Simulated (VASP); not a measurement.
Set up this calculation in VASP 6.6.1, as the native input.

- Task: single point
- Functional: LDA
- Potentials or basis: VASP PAW LDA potentials, release 64 (Mg, Se)
- Cutoff: 600 eV
- k mesh: 6 × 6 × 4
- Occupations: gaussian, width 0.05 eV
- Spin: no spin polarisation
- Dipole correction: no
- Further INCAR settings: ALGO = Normal; EDIFF = 1e-06; NBANDS = 16

The structure of MgSe lies in POSCAR:

```
MgSe
1.0
    4.2884521080      0.0000000000      0.0000000000
   -2.1442260540      3.7139084684      0.0000000000
    0.0000000000      0.0000000000      6.3541994884
Mg Se
2 2
Direct
    0.6666666667      0.3333333333      0.4676159800
    0.3333333333      0.6666666667      0.9676159800
    0.6666666667      0.3333333333      0.8771196289
    0.3333333333      0.6666666667      0.3771196289
```

These files were run (other wordings do the same):

INCAR

```
PREC = Accurate
ENCUT = 600
EDIFF = 1E-6
ISMEAR = 0
SIGMA = 0.05
LREAL = F
LASPH = T
NELM = 120
ALGO = Normal
ISIF = 2
LWAVE = F
LCHARG = T
LELF = T
LVHAR = T
NBANDS = 16
GGA_COMPAT = F
```

KPOINTS

```
Automatic mesh
0
Gamma
  6 6 4
```

Potentials or basis: VASP PAW LDA potentials, release 64 (Mg, Se).

Run with:

```console
$ cat potpaw_LDA.64/Mg/POTCAR potpaw_LDA.64/Se/POTCAR > POTCAR
$ mpirun -np 1 vasp_std > vasp.out
```

Results of the run:

```
Pressure               : -0.7 GPa
Largest force          : 0.200 eV/Å
Band gap on the k mesh : 2.11 eV
```

Wall time 28 s on 1 thread of Intel(R) Xeon(R) Platinum 8375C CPU @ 2.90GHz (Ice Lake), on a shared host, peak memory 0.22 GiB.
